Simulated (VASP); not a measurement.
Here is a VASP 6.6.1 calculation.

The input POSCAR:

```
PbS2
1.0
    1.9182286976      1.1074898549      5.3279889427
   -1.9182286976      1.1074898549      5.3279889427
    0.0000000000     -2.2149797099      5.3279889427
Pb S
1 2
Direct
   -0.0014853471     -0.0014853471     -0.0014853471
    0.4406751739      0.4406751739      0.4406751739
    0.2274768399      0.2274768399      0.2274768399
```

INCAR.step1

```
  PREC = Accurate
  ENCUT = 600
  ISMEAR = -1
  SIGMA = 0.02
  LREAL = F
  LASPH = T
  NELM = 100
  GGA = PE
  ALGO = Normal
  EDIFF = 1E-4
  LWAVE = T
  LCHARG = F
```

The input INCAR.step2:

```
  PREC = Accurate
  ENCUT = 600
  EDIFF = 1E-7
  ISMEAR = -1
  SIGMA = 0.02
  LREAL = F
  LASPH = T
  NELM = 100
  ALGO = Normal
  ISIF = 3
  LWAVE = F
  LCHARG = F
  METAGGA = R2SCAN
  LMIXTAU = T
  LUSE_VDW = T
  IVDW_NL = 2
  BPARAM = 11.95
  CPARAM = 0.0093
  IBRION = 2
  NSW = 80
  EDIFFG = -0.005
  ISTART = 1
```

Contents of KPOINTS:

```
regular mesh
0
Gamma
  8 8 8
```

Potentials or basis: VASP PAW PBE potentials, release 64 (Pb_d, S).

Run with:

```console
$ cat potpaw_PBE.64/Pb_d/POTCAR potpaw_PBE.64/S/POTCAR > POTCAR
$ cp INCAR.step1 INCAR
$ mpirun -np 1 vasp_std > vasp.out
$ cp INCAR.step2 INCAR
$ mpirun -np 1 vasp_std > vasp.out
```

Question: Estimate the relaxed volume.

Answer: 22.95 Å³/atom.

Question: Estimate the relaxed cell.

Answer: a = 5.840 Å, b = 5.840 Å, c = 5.840 Å, α = 38.35°, β = 38.35°, γ = 38.35°.

Forces in eV/Å, atoms in the order of the input:
```
Pb   0.000  0.000 -0.002
S    0.000  0.000 -0.001
S    0.000  0.000  0.002
```

Caveat: the PAW data sets were made with another functional, which shifts forces and pressure a little.

Cost: the VASP run behind this (3 atoms in its input) needed 92 min (wall time) on one MPI rank of Intel Xeon Platinum 8259CL (Skylake/Cascade Lake). The host was shared with other jobs.
